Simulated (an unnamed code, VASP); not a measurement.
One calculation of Zn, two programs

```
Zn
1.0
     2.57992    0.00000    0.00000
    -1.28996    2.23427    0.00000
     0.00000    0.00000    8.65468
Zn
3
Direct
  0.00000 0.00000 0.50000
  0.66667 0.33333 0.18796
  0.66667 0.33333 0.81204
```

Alike in both runs: task relaxation of cell and atoms; functional PBE; k mesh 18 × 18 × 4; occupations gaussian, width 0.1 eV; no spin polarisation.

```csv
,VASP,unnamed code
version,VASP 6.6.1,unnamed code
potentials or method,"VASP PAW PBE potentials, release 64 (Zn), cutoff 500 eV","scalar-relativistic, plane waves, PAW"
valence electrons in the cell,36,36
```

```csv
,VASP,unnamed code,unnamed code less VASP
"gap on the k mesh at the Fermi level, each at its own relaxed structure (eV)",none,none,-
relaxed volume (Å³/atom),16.21,16.19,-0.021
relaxed cell length with the largest relative difference (Å),8.194,8.188,-0.0059
```

A gap of «none» marks a metal or a gap that the smearing closes.

How long it took:

- unnamed code: 40 s of wall time on 2 threads of an Arm Neoverse V1, started by `dft run input.yaml --threads 2 --pin off --max-ram 5120MiB --backend cpu --events-out ev --progress --plain --runs-dir out`.

Each time is that of a single run on a host shared with other jobs, which can slow it. The unnamed code's time covers its whole relaxation, of 6 steps. The unnamed code was a development build.
